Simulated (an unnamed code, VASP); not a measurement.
**CsCl: VASP beside the unnamed code**

Contents of POSCAR:

```
CsCl
1.0
    4.1368327747      0.0000000000      0.0000000000
    0.0000000000      4.1368327747      0.0000000000
    0.0000000000      0.0000000000      4.1368327747
Cs Cl
1 1
Direct
    0.0000000000      0.0000000000      0.0000000000
    0.5000000000      0.5000000000      0.5000000000
```

The input INCAR.step1:

```
PREC = Accurate
ENCUT = 400
EDIFF = 1E-5
ISMEAR = 0
SIGMA = 0.01
LREAL = False
LASPH = True
NELM = 120
ALGO = Normal
ISIF = 2
LWAVE = True
LCHARG = False
NBANDS = 15
GGA = PE
GGA_COMPAT = False
```

The input INCAR.step2:

```
PREC = Accurate
ENCUT = 400
EDIFF = 1E-6
ISMEAR = 0
SIGMA = 0.01
LREAL = False
LASPH = True
NELM = 120
ALGO = Normal
ISIF = 2
LWAVE = False
LCHARG = False
GGA = PE
LHFCALC = True
HFSCREEN = 0.2079
PRECFOCK = Normal
NBANDS = 15
ISTART = 1
GGA_COMPAT = False
```

Contents of KPOINTS:

```
regular mesh
0
Gamma
  4 4 4
```

Input for the unnamed code:

```yaml
crystal:
  lattice:
    - [4.1368327747, 0.0, 0.0]
    - [0.0, 4.1368327747, 0.0]
    - [0.0, 0.0, 4.1368327747]
  atoms:
    - { symbol: Cs, position: [0.0, 0.0, 0.0] }
    - { symbol: Cl, position: [0.5, 0.5, 0.5] }
kpoints:
  mp_grid: { grid: [4, 4, 4] }
  band_path:
    path: [[0.0, 0.0, 0.0], [0.0, 0.5, 0.0], [0.5, 0.5, 0.0], [0.5, 0.5, 0.5]]
    npoints: 1
hamiltonian:
  xc: hse06
scf:
  occupations: { method: fixed }
  n_extra_bands: 4
output:
  forces: true
  stress: true
  eigenvalues: true
```

Alike in both runs: task single point; functional HSE06; k mesh 4 × 4 × 4; no spin polarisation.

|  | VASP | unnamed code |
| --- | --- | --- |
| version | VASP 6.6.1 | unnamed code |
| potentials or method | VASP PAW PBE potentials, release 64 (Cs_sv, Cl) | plane waves, PAW |
| plane-wave cutoff (eV) | 400 | 420 |
| occupations | gaussian, width 0.01 eV | fixed |
| valence electrons in the cell | 16 | 16 |

|  | VASP | unnamed code | unnamed code less VASP |
| --- | --- | --- | --- |
| gap on the k mesh at the Fermi level (eV) | 6.53 | 6.54 | +0.013 |
| pressure (GPa) | 0.5 | 0.5 | +0.03 |

The unnamed code's warnings: stress exchange threshold loose, stress scf threshold loose.

Neither program's run includes spin-orbit coupling.

Run times:

- unnamed code: 21 s of wall time on 2 threads of an Arm Neoverse V2, started by `dft run input.yaml --threads 2 --pin off --max-ram 2211MiB --backend cpu --events-out ev --progress --plain --runs-dir out`.

Each time is that of a single run on a shared host, so it is rough. A time includes anything else that the run computed. The unnamed code was a development build.
